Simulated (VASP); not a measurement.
# AcAs (P-1) in VASP: single point with PBEsol

Aim: the single point of AcAs with PBEsol.

All numbers are computed with VASP 6.6.1; they aren't measurements. Logs are shortened: lines on timing, memory, paths and dates and some standing lists are left out, and cuts for length are marked.

## Step 1: The cell of the first run

The typed cell holds 2 atoms: a = 4.477 Å, b = 4.514 Å, c = 4.496 Å, α = 59.79°, β = 60.06°, γ = 59.93°.

## Step 2: Single point, PBEsol

INCAR

```
SYSTEM = AcAs
ALGO = Normal ; EDIFF = 1E-6
ENCUT = 500 ; GGA = PS
GGA_COMPAT = .FALSE. ; ISIF = 2
ISMEAR = 0 ; LASPH = .TRUE.
LCHARG = .FALSE. ; LMAXMIX = 6
LREAL = .FALSE. ; LWAVE = .FALSE.
NBANDS = 15 ; NELM = 200
PREC = Accurate ; SIGMA = 0.05
```

KPOINTS

```
k-points
0
G
  8 8 8
  0 0 0
```

POSCAR

```
AcAs
1.0
    2.2268901115      1.2962974976      3.6613769363
   -2.2636161435      1.2962974976      3.6838294675
   -0.0183630160     -2.5925949951      3.6726032019
Ac As
1 1
Direct
    0.5000000000      0.5000000000      0.5000000000
    0.0000000000      0.0000000000      0.0000000000
```

Potentials or basis: VASP PAW PBE potentials, release 64 (Ac, As).

The run is started by

```
> cat potpaw_PBE.64/Ac/POTCAR potpaw_PBE.64/As/POTCAR > POTCAR
> mpirun -np 1 vasp_std > vasp.out
```

OUTCAR:

```text
SYSTEM = AcAs
   EDIFF = 1E-6
   ENCUT = 500
   GGA = PS
   ISIF = 2
   ISMEAR = 0
   LASPH = .TRUE.
   LREAL = .FALSE.
   NELM = 200
   PREC = Accurate

 ion  position               nearest neighbor table
   1  0.500  0.500  0.500-   2 3.16   2 3.16   2 3.18   2 3.18   2 3.19   2 3.19
   2  0.000  0.000  0.000-   1 3.16   1 3.16   1 3.18   1 3.18   1 3.19   1 3.19

  LATTYP: Found a triclinic cell.
 ALAT       =     4.4905202878
 B/A-ratio  =     1.4092195060
 C/A-ratio  =     1.0051978650
 COS(alpha) =     0.0013113376
 COS(beta)  =     0.5014857417
 COS(gamma) =     0.7067152944

  Lattice vectors:

 A1 = (  -2.2452531275,   3.8888924927,   0.0112262656)
 A2 = (  -4.4721432390,   2.5925949951,  -3.6501506707)
 A3 = (  -2.2636161435,   1.2962974976,   3.6838294675)

Analysis of symmetry for initial positions (statically):
=====================================================================
 Subroutine PRICEL returns:
 Original cell was already a primitive cell.

 Routine SETGRP: Setting up the symmetry group for a
 triclinic supercell.

 Subroutine GETGRP returns: Found  2 space group operations
 (whereof  2 operations were pure point group operations)
 out of a pool of  2 trial point group operations.

The static configuration has the point symmetry S_2 .

Analysis of symmetry for dynamics (positions and initial velocities):
=====================================================================
 Subroutine PRICEL returns:
 Original cell was already a primitive cell.

 Routine SETGRP: Setting up the symmetry group for a
 triclinic supercell.

 Subroutine GETGRP returns: Found  2 space group operations
 (whereof  2 operations were pure point group operations)
 out of a pool of  2 trial point group operations.

The dynamic configuration has the point symmetry S_2 .

 Subroutine INISYM returns: Found  2 space group operations
 (whereof  2 operations are pure point group operations),
 and found     1 'primitive' translations

----------------------------------------------------------------------------------------

                                     Primitive cell

  volume of cell :      64.1334

  direct lattice vectors                    reciprocal lattice vectors
     2.226890111  1.296297498  3.661376936     0.223151430  0.128571309  0.091877899
    -2.263616144  1.296297498  3.683829467    -0.222243786  0.128571309  0.089650923
    -0.018363016 -2.592594995  3.672603202     0.000453822 -0.257142619  0.090764411

  length of vectors
[... 83 lines left out ...]
   LREAL  =      F    real-space projection
   EDIFFG = 0.1E-04   stopping-criterion for IOM
   NSW    =      0    number of steps for IOM
   IBRION =     -1    ionic relax: 0-MD 1-quasi-New 2-CG
   NFREE  =      0    steps in history (QN), initial steepest desc. (CG)
   ISIF   =      2    stress and relaxation
   ISYM   =      2    0-nonsym 1-usesym 2-fastsym
   POTIM  = 0.5000    time-step for ionic-motion
   TEBEG  =    0.0;   TEEND  =   0.0 temperature during run
   PSTRESS=    0.0 pullay stress
   NELECT =      16.0000    total number of electrons
   NUPDOWN=      -1.0000    fix difference up-down
   EMIN   =  10.00;   EMAX   =-10.00  energy-range for DOS
[... 5 lines left out ...]
     AMIX     =   0.40;   BMIX     =  1.00
     AMIX_MAG =   1.60;   BMIX_MAG =  1.00
  volume/ion in A,a.u.               =      32.07       216.40
  Fermi-wavevector in a.u.,A,eV,Ry     =   1.030592  1.947536 14.451013  1.062120
  Thomas-Fermi vector in A             =   2.164698
   LORBIT       =      0    0 simple, 1 ext, 2 COOP (PROOUT), +10 PAW based schemes
   GGA     = PS    functional components
   LHFCALC =     F    Hartree Fock is set to
   AEXX    =    0.0000 exact exchange contribution
   IVDW    =     0    specifies the selected vdW correction
   LEPSILON=     F    determine dielectric tensor
   LRPA    =     F    only Hartree local field effects (RPA)
 non-spin polarized calculation
 Gauss-broadening in eV      SIGMA  =   0.05
  energy-cutoff  :      500.00
  volume of cell :       64.13
 maximum number of plane-waves:      1644
 NGX is ok and might be reduce to    36
   NGX = 17   NGY = 17   NGZ = 17

 number of electron      16.0000000 magnetization

 Free energy of the ion-electron system (eV)
  ---------------------------------------------------
  ext. energy  EPLUGINS =         0.00000000
  ---------------------------------------------------
  free energy    TOTEN  =       -12.51104701 eV

  energy without entropy =      -12.51097459  energy(sigma->0) =      -12.51101080

 E-fermi :   4.9029     XC(G=0):  -9.7367

 val. band max:        4.8387127868   @ k =   0.0000   0.5000   0.5000
 cond. band min:       4.9510698116   @ k =   0.0000   0.0000   0.0000
 fundamental gap:      0.1123570248
 Fermi energy:         4.9028573924

 k-point     1 :       0.0000    0.0000    0.0000
  band No.  band energies     occupation
      1     -29.5062      2.00000
      2      -9.1157      2.00000
      3      -9.1141      2.00000
      4      -9.1104      2.00000
      5      -4.9525      2.00000
      6       4.9511      0.17268
      7       4.9748      0.04183
      8       4.9928      0.01099
      9       6.7130      0.00000
     10       6.7626      0.00000
     11       6.7961      0.00000
     12       7.3147      0.00000
     13       7.8653      0.00000
     14       7.9195      0.00000
[... 401 lines left out ...]
      2      -9.6010      2.00000
      3      -9.2637      2.00000
      4      -9.2452      2.00000
      5      -4.1857      2.00000
      6       2.8165      2.00000
      7       4.1514      2.00000
      8       4.3965      2.00000
      9       5.7265      0.00000
     10       8.9254      0.00000
     11       9.0557      0.00000
     12       9.6046      0.00000
     13       9.6130      0.00000
     14      10.7870      0.00000
     15      10.9197      0.00000

 [... further k-points ...]
[... 5 lines left out ...]
  --------------------------------------------------------------------------------------
  -------------------------------------------------------------------------------------
  Total        0.0391558      0.0358665      0.0021658     -0.0783007     -0.0024753      0.2190280
  in kB        0.9781891      0.8960137      0.0541061     -1.9561031     -0.0618382      5.4717455
  external PRESSURE =       0.6427696 kB  Pullay stress =       0.0000000 kB

 VOLUME and BASIS-vectors are now :
 -----------------------------------------------------------------------------
  energy-cutoff  :      500.00
  volume of cell :       64.13
      direct lattice vectors                 reciprocal lattice vectors
     2.226890111  1.296297498  3.661376936     0.223151430  0.128571309  0.091877899
    -2.263616144  1.296297498  3.683829467    -0.222243786  0.128571309  0.089650923
    -0.018363016 -2.592594995  3.672603202     0.000453822 -0.257142619  0.090764411

 POSITION                                       TOTAL-FORCE (eV/Angst)
 -----------------------------------------------------------------------------------
     -0.02754      0.00000      5.50890        -0.000000     -0.000000     -0.000000
      0.00000      0.00000      0.00000         0.000000      0.000000      0.000000
 -----------------------------------------------------------------------------------
    total drift:                               -0.000000     -0.000000      0.000000

  FREE ENERGIE OF THE ION-ELECTRON SYSTEM (eV)
  ---------------------------------------------------
  free  energy   TOTEN  =       -12.5110470107 eV

  energy  without entropy=      -12.5109745860  energy(sigma->0) =      -12.51101080
```

Run time: 4.4 min. Hardware: 1 thread of Intel Xeon 8259CL, shared host; peak memory 0.45 GiB.

Results:

```yaml
Free_energy: -12.5110 eV
Pressure: 0.1 GPa
Band_gap_on_the_k_mesh: zero (bands 8 and 9 overlap by 0.16 eV)
```

Stress tensor (GPa, compression positive):
```
 0.10 -0.20  0.55
-0.20  0.09 -0.01
 0.55 -0.01  0.01
```

Caveat: the PAW data sets were made with another functional, which shifts forces and pressure a little; spin-orbit coupling is left out, which moves the levels of the heavy elements.

The gap in the log of VASP goes by the Fermi energy; the results here count the filled bands.